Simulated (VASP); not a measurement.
# LiMo16 (a cell with a defect) in VASP: relaxation of the atoms with PBE

Aim: the relaxation of the atoms of LiMo16 (a cell with a defect) with PBE.

Program: VASP 6.6.1. These are calculated values, not measurements. Logs are shortened: lines on timing, memory, paths and dates and some standing lists are left out, and cuts for length are marked.

### Step 1. The cell of the first run

The cell holds a defect, 17 atoms: a = 6.300 Å, b = 6.300 Å, c = 6.300 Å, α = 90.00°, β = 90.00°, γ = 90.00°.

### Step 2. Relaxation of the atoms, PBE

The input, INCAR:

```
SYSTEM = LiMo16
  PREC = Accurate
  ENCUT = 520
  EDIFF = 1E-6
  ISMEAR = -1
  SIGMA = 0.15
  LREAL = Auto
  LASPH = .TRUE.
  NELM = 60
  ALGO = Normal
  ISIF = 2
  LWAVE = .FALSE.
  LCHARG = .FALSE.
  GGA = PE
  IBRION = 2
  NSW = 45
  EDIFFG = -0.08
  KPAR = 2
```

The input, KPOINTS:

```
regular mesh
0
G
  2 2 2
  0 0 0
```

The input, POSCAR:

```
LiMo16
1.0
    6.3000000000      0.0000000000      0.0000000000
    0.0000000000      6.3000000000      0.0000000000
    0.0000000000      0.0000000000      6.3000000000
Mo Li
16 1
Direct
    0.0000000000      0.0000000000      0.0000000000
    0.5000000000      0.0000000000      0.0000000000
    0.0000000000      0.5000000000      0.0000000000
    0.0000000000      0.0000000000      0.5000000000
    0.2500000000      0.2500000000      0.2500000000
    0.5000000000      0.5000000000      0.0000000000
    0.5000000000      0.0000000000      0.5000000000
    0.7500000000      0.2500000000      0.2500000000
    0.0000000000      0.5000000000      0.5000000000
    0.2500000000      0.7500000000      0.2500000000
    0.2500000000      0.2500000000      0.7500000000
    0.5000000000      0.5000000000      0.5000000000
    0.7500000000      0.7500000000      0.2500000000
    0.7500000000      0.2500000000      0.7500000000
    0.2500000000      0.7500000000      0.7500000000
    0.7500000000      0.7500000000      0.7500000000
    0.7456910000      0.3745387000      0.0009933000
```

Potentials or basis: VASP PAW PBE potentials, release 64 (Mo_sv, Li_sv).

Launch:

```bash
> cat potpaw_PBE.64/Mo_sv/POTCAR potpaw_PBE.64/Li_sv/POTCAR > POTCAR
> mpirun -np 4 vasp_std > vasp.out
```

OUTCAR:

```text
SYSTEM = LiMo16
   PREC = Accurate
   ENCUT = 520
   EDIFF = 1E-6
   ISMEAR = -1
   LREAL = Auto
   LASPH = .TRUE.
   NELM = 60
   ISIF = 2
   GGA = PE
   IBRION = 2
   NSW = 45
   EDIFFG = -0.08

 ion  position               nearest neighbor table
   1  0.000  0.000  0.000-   5 2.73   8 2.73  10 2.73  11 2.73  13 2.73  14 2.73  15 2.73  16 2.73
                            17 2.85   2 3.15   3 3.15   4 3.15   4 3.15   3 3.15   2 3.15
   2  0.500  0.000  0.000-   5 2.73   8 2.73  10 2.73  11 2.73  13 2.73  14 2.73  15 2.73  16 2.73
                            17 2.82   7 3.15   1 3.15   6 3.15   7 3.15   6 3.15   1 3.15
   3  0.000  0.500  0.000-  17 1.79   8 2.73  10 2.73  11 2.73  13 2.73  14 2.73  15 2.73  16 2.73
                             5 2.73   1 3.15   9 3.15   6 3.15   9 3.15   1 3.15   6 3.15
   4  0.000  0.000  0.500-   5 2.73   8 2.73  10 2.73  11 2.73  13 2.73  14 2.73  15 2.73  16 2.73
                             7 3.15   1 3.15   9 3.15   1 3.15   9 3.15   7 3.15
   5  0.250  0.250  0.250-   1 2.73   2 2.73   3 2.73   4 2.73   6 2.73   7 2.73   9 2.73  12 2.73
                            10 3.15  11 3.15   8 3.15  11 3.15  10 3.15   8 3.15
   6  0.500  0.500  0.000-  17 1.74   8 2.73  10 2.73  11 2.73  13 2.73  14 2.73  15 2.73  16 2.73
                             5 2.73  12 3.15   2 3.15   3 3.15  12 3.15   2 3.15   3 3.15
   7  0.500  0.000  0.500-   5 2.73   8 2.73  10 2.73  11 2.73  13 2.73  14 2.73  15 2.73  16 2.73
                             4 3.15  12 3.15   2 3.15   2 3.15  12 3.15   4 3.15
   8  0.750  0.250  0.250-  17 1.75   2 2.73   3 2.73   4 2.73   6 2.73   7 2.73   9 2.73  12 2.73
                             1 2.73  13 3.15  14 3.15   5 3.15  14 3.15  13 3.15   5 3.15
   9  0.000  0.500  0.500-   5 2.73   8 2.73  10 2.73  11 2.73  13 2.73  14 2.73  15 2.73  16 2.73
                             4 3.15  12 3.15   3 3.15   3 3.15   4 3.15  12 3.15
  10  0.250  0.750  0.250-   1 2.73   2 2.73   3 2.73   4 2.73   6 2.73   7 2.73   9 2.73  12 2.73
                             5 3.15  13 3.15  15 3.15  15 3.15   5 3.15  13 3.15
  11  0.250  0.250  0.750-   1 2.73   2 2.73   3 2.73   4 2.73   6 2.73   7 2.73   9 2.73  12 2.73
                             5 3.15  14 3.15  15 3.15   5 3.15  15 3.15  14 3.15
  12  0.500  0.500  0.500-   5 2.73   8 2.73  10 2.73  11 2.73  13 2.73  14 2.73  15 2.73  16 2.73
                             7 3.15   6 3.15   9 3.15   6 3.15   7 3.15   9 3.15
  13  0.750  0.750  0.250-   1 2.73   2 2.73   3 2.73   4 2.73   6 2.73   7 2.73   9 2.73  12 2.73
                            17 2.84   8 3.15  16 3.15  10 3.15  16 3.15   8 3.15  10 3.15
  14  0.750  0.250  0.750-  17 1.77   2 2.73   3 2.73   4 2.73   6 2.73   7 2.73   9 2.73  12 2.73
                             1 2.73   8 3.15  16 3.15  11 3.15   8 3.15  16 3.15  11 3.15
  15  0.250  0.750  0.750-   1 2.73   2 2.73   3 2.73   4 2.73   6 2.73   7 2.73   9 2.73  12 2.73
                            11 3.15  10 3.15  16 3.15  10 3.15  11 3.15  16 3.15
  16  0.750  0.750  0.750-   1 2.73   2 2.73   3 2.73   4 2.73   6 2.73   7 2.73   9 2.73  12 2.73
                            17 2.85  14 3.15  15 3.15  13 3.15  13 3.15  14 3.15  15 3.15
  17  0.746  0.375  0.001-   6 1.74   8 1.75  14 1.77   3 1.79   2 2.82  13 2.84  16 2.85   1 2.85

  LATTYP: Found a simple cubic cell.
 ALAT       =     6.3000000000

  Lattice vectors:

 A1 = (   6.3000000000,   0.0000000000,   0.0000000000)
 A2 = (   0.0000000000,   6.3000000000,   0.0000000000)
 A3 = (   0.0000000000,   0.0000000000,   6.3000000000)

Analysis of symmetry for initial positions (statically):
=====================================================================
 Subroutine PRICEL returns:
 Original cell was already a primitive cell.

 Routine SETGRP: Setting up the symmetry group for a
 simple cubic supercell.

 Subroutine GETGRP returns: Found  1 space group operations
 (whereof  1 operations were pure point group operations)
 out of a pool of 48 trial point group operations.

The static configuration has the point symmetry C_1 .

Analysis of symmetry for dynamics (positions and initial velocities):
=====================================================================
 Subroutine PRICEL returns:
 Original cell was already a primitive cell.

 Routine SETGRP: Setting up the symmetry group for a
 simple cubic supercell.

 Subroutine GETGRP returns: Found  1 space group operations
 (whereof  1 operations were pure point group operations)
 out of a pool of 48 trial point group operations.

The dynamic configuration has the point symmetry C_1 .

 Subroutine INISYM returns: Found  1 space group operations
 (whereof  1 operations are pure point group operations),
 and found     1 'primitive' translations

----------------------------------------------------------------------------------------

                                     Primitive cell

  volume of cell :     250.0470

[... 65 lines left out ...]
  Shift w.r.t. Gamma in fractional coordinates (k-lattice)
     0.000000000  0.000000000  0.000000000

 Subroutine IBZKPT returns following result:
 ===========================================

 Found      8 irreducible k-points:

 Following reciprocal coordinates:
            Coordinates               Weight
  0.000000  0.000000  0.000000      1.000000
  0.500000  0.000000  0.000000      1.000000
  0.000000  0.500000  0.000000      1.000000
  0.000000  0.000000  0.500000      1.000000
  0.500000  0.500000  0.000000      1.000000
  0.000000  0.500000  0.500000      1.000000
  0.500000  0.000000  0.500000      1.000000
  0.500000  0.500000  0.500000      1.000000
   k-points           NKPTS =      8   k-points in BZ     NKDIM =      8   number of bands    NBANDS=    136
   number of dos      NEDOS =    301   number of ions     NIONS =     17
   total plane-waves  NPLWV = 110592
   dimension x,y,z NGX =    48 NGY =   48 NGZ =   48
   dimension x,y,z NGXF=    96 NGYF=   96 NGZF=   96
   ions per type =              16   1
   NGX,Y,Z   is equivalent  to a cutoff of  12.67, 12.67, 12.67 a.u.
   NGXF,Y,Z  is equivalent  to a cutoff of  25.33, 25.33, 25.33 a.u.
 SYSTEM =  LiMo16
   PREC   = accura    normal or accurate (medium, high low for compatibility)
   ISTART =      0    job   : 0-new  1-cont  2-samecut
   ICHARG =      2    charge: 1-file 2-atom 10-const
   ISPIN  =      1    spin polarized calculation?
   LNONCOLLINEAR =      F non collinear calculations
   LSORBIT =      F    spin-orbit coupling
   LASPH  =      T    aspherical Exc in radial PAW
   ENCUT  =  520.0 eV  38.22 Ry    6.18 a.u.  11.71 11.71 11.71*2*pi/ulx,y,z
   NELM   =     60;   NELMIN=  2; NELMDL= -5     # of ELM steps
   EDIFF  = 0.1E-05   stopping-criterion for ELM
   LREAL  =      T    real-space projection
   EDIFFG = -.8E-01   stopping-criterion for IOM
   NSW    =     45    number of steps for IOM
   IBRION =      2    ionic relax: 0-MD 1-quasi-New 2-CG
   NFREE  =      1    steps in history (QN), initial steepest desc. (CG)
   ISIF   =      2    stress and relaxation
   ISYM   =      2    0-nonsym 1-usesym 2-fastsym
   POTIM  = 0.5000    time-step for ionic-motion
   TEBEG  =    0.0;   TEEND  =   0.0 temperature during run
   PSTRESS=    0.0 pullay stress
   NELECT =     227.0000    total number of electrons
   NUPDOWN=      -1.0000    fix difference up-down
   EMIN   =  10.00;   EMAX   =-10.00  energy-range for DOS
   EFERMI =   0.00;   METHOD = LEGACY
   ISMEAR =    -1;   SIGMA  =   0.15  broadening in eV -4-tet -1-fermi 0-gaus
   EFERMI_NEDOS =   21; number of points for ismear=-14 and -15
   IALGO  =     38    algorithm
   IMIX   =      4    mixing-type and parameters
     AMIX     =   0.40;   BMIX     =  1.00
     AMIX_MAG =   1.60;   BMIX_MAG =  1.00
  volume/ion in A,a.u.               =      14.71        99.26
  Fermi-wavevector in a.u.,A,eV,Ry     =   1.585171  2.995540 34.188290  2.512768
  Thomas-Fermi vector in A             =   2.684677
   LORBIT       =      0    0 simple, 1 ext, 2 COOP (PROOUT), +10 PAW based schemes
   GGA     = PE    functional components
   LHFCALC =     F    Hartree Fock is set to
   AEXX    =    0.0000 exact exchange contribution
   IVDW    =     0    specifies the selected vdW correction
   LEPSILON=     F    determine dielectric tensor
   LRPA    =     F    only Hartree local field effects (RPA)
 conjugate gradient relaxation of ions
 non-spin polarized calculation
  energy-cutoff  :      520.00
  volume of cell :      250.05
 maximum number of plane-waves:      6776
 NGX is ok and might be reduce to    48

--------------------------------------- Ionic step        1  -------------------------------------------

 number of electron     227.0000028 magnetization

 Free energy of the ion-electron system (eV)
  ---------------------------------------------------
  ext. energy  EPLUGINS =         0.00000000
  ---------------------------------------------------
  free energy    TOTEN  =      -167.62871252 eV

  energy without entropy =     -167.05032930  energy(sigma->0) =     -167.33952091

------------------------ aborting loop because EDIFF is reached ----------------------------------------

  FORCE on cell =-STRESS in cart. coord.  units (eV):
  Direction    XX          YY          ZZ          XY          YZ          ZX
  --------------------------------------------------------------------------------------
  -------------------------------------------------------------------------------------
  Total       26.3267057     15.4819803     26.3966413     -0.7894770     -0.1853303      0.0061859
  in kB      168.6884906     99.2008615    169.1366033     -5.0585776     -1.1875049      0.0396360
  external PRESSURE =     145.6753185 kB  Pullay stress =       0.0000000 kB
[... 344 lines left out ...]
--------------------------------------- Ionic step        8  -------------------------------------------

 number of electron     227.0000002 magnetization

 Free energy of the ion-electron system (eV)
  ---------------------------------------------------
  ext. energy  EPLUGINS =         0.00000000
  ---------------------------------------------------
  free energy    TOTEN  =      -171.66148851 eV

  energy without entropy =     -170.94746406  energy(sigma->0) =     -171.30447629

 E-fermi :  12.6819     XC(G=0): -13.4440

 val. band max:       12.5960593421   @ k =   0.0000   0.0000   0.0000
 cond. band min:      12.7200189993   @ k =   0.5000   0.0000   0.5000
 fundamental gap:      0.1239596572
 Fermi energy:        12.6819008551

 k-point     1 :       0.0000    0.0000    0.0000
  band No.  band energies     occupation
      1     -48.4467      2.00000
      2     -48.2129      2.00000
      3     -48.2123      2.00000
      4     -48.2108      2.00000
      5     -48.2035      2.00000
      6     -48.1814      2.00000
[... 1013 lines left out ...]
    124      14.4797      0.00001
    125      14.5875      0.00001
 [bands above 125 left out]

------------------------ aborting loop because EDIFF is reached ----------------------------------------

  FORCE on cell =-STRESS in cart. coord.  units (eV):
  Direction    XX          YY          ZZ          XY          YZ          ZX
  --------------------------------------------------------------------------------------
  -------------------------------------------------------------------------------------
  Total       25.2879482     16.0522196     25.3508144     -0.1686254     -0.0359400      0.0042747
  in kB      162.0326473    102.8546725    162.4354629     -1.0804680     -0.2302859      0.0273901
  external PRESSURE =     142.4409276 kB  Pullay stress =       0.0000000 kB
[... 32 lines left out ...]
  FREE ENERGIE OF THE ION-ELECTRON SYSTEM (eV)
  ---------------------------------------------------
  free  energy   TOTEN  =      -171.6614885147 eV

  energy  without entropy=     -170.9474640598  energy(sigma->0) =     -171.30447629

 reached required accuracy - stopping structural energy minimisation
```

Run time: 17 min. Hardware: 4 MPI ranks of Intel Xeon Platinum 8259CL at 2.50GHz (Skylake/Cascade Lake), shared host; peak memory 0.3 GiB.

What came out:

```yaml
Free_energy: -171.6615 eV
Energy_gained_by_relaxing: 237.2 meV/atom
Ionic_steps: 8
Largest_force_after_relaxing: 0.065 eV/Å
Band_gap_on_the_k_mesh: zero (an odd number of electrons rules out a gap without spin polarisation)
```

Forces on the atoms (eV/Å):
```
Mo   0.038  0.007  0.000
Mo  -0.040  0.011  0.000
Mo  -0.040  0.040  0.001
Mo  -0.033 -0.004  0.001
Mo  -0.001  0.047 -0.007
Mo   0.059  0.027  0.001
Mo   0.030 -0.002  0.001
Mo  -0.004 -0.032 -0.056
Mo  -0.007 -0.046  0.000
Mo  -0.005  0.002 -0.031
Mo  -0.001  0.046  0.007
Mo   0.007 -0.046  0.000
Mo   0.001 -0.009  0.040
Mo  -0.004 -0.036  0.050
Mo  -0.005  0.002  0.032
Mo   0.001 -0.008 -0.039
Li   0.003  0.000  0.000
```

The path:
```tsv
step	energy change (eV)	largest force (eV/Å)	pressure (GPa)
1	0.0000	8.7793	14.57
2	-2.3781	4.3475	20.52
3	-3.6985	1.4328	14.65
4	-3.9927	0.3293	14.06
5	-3.9952	0.3653	14.06
6	-4.0252	0.1359	14.30
7	-4.0261	0.2044	14.34
8	-4.0328	0.0650	14.24
```

Final structure:
```
Mo Li
1.0
     6.30000    0.00000    0.00000
     0.00000    6.30000    0.00000
     0.00000    0.00000    6.30000
Mo Li
16 1
Direct
  0.99709 0.00911 0.00005
  0.50258 0.00929 0.00005
  0.03584 0.52101 0.99985
  0.00690 0.98967 0.50008
  0.25015 0.24840 0.25226
  0.46185 0.52261 0.99983
  0.49284 0.98990 0.50007
  0.75076 0.22806 0.28754
  0.00240 0.50178 0.49998
  0.24967 0.76011 0.25697
  0.25014 0.24836 0.74773
  0.49771 0.50158 0.49997
  0.74981 0.74078 0.24729
  0.75074 0.22841 0.71297
  0.24967 0.76016 0.74310
  0.74981 0.74082 0.75279
  0.74772 0.37451 0.00048
```

Caveat: the k points lie up to 0.50 Å⁻¹ apart, too coarse for converged energies and pressures of a metal; the cutoff is under 1.25 times the usual one of these potentials, so pressure, stress and relaxed cells hold a basis-set (Pulay) error; the relaxation stopped at a loose force limit of 0.08 eV/Å, so its end isn't a converged minimum.

The gap in the log of VASP goes by the Fermi energy; the results here count the filled bands.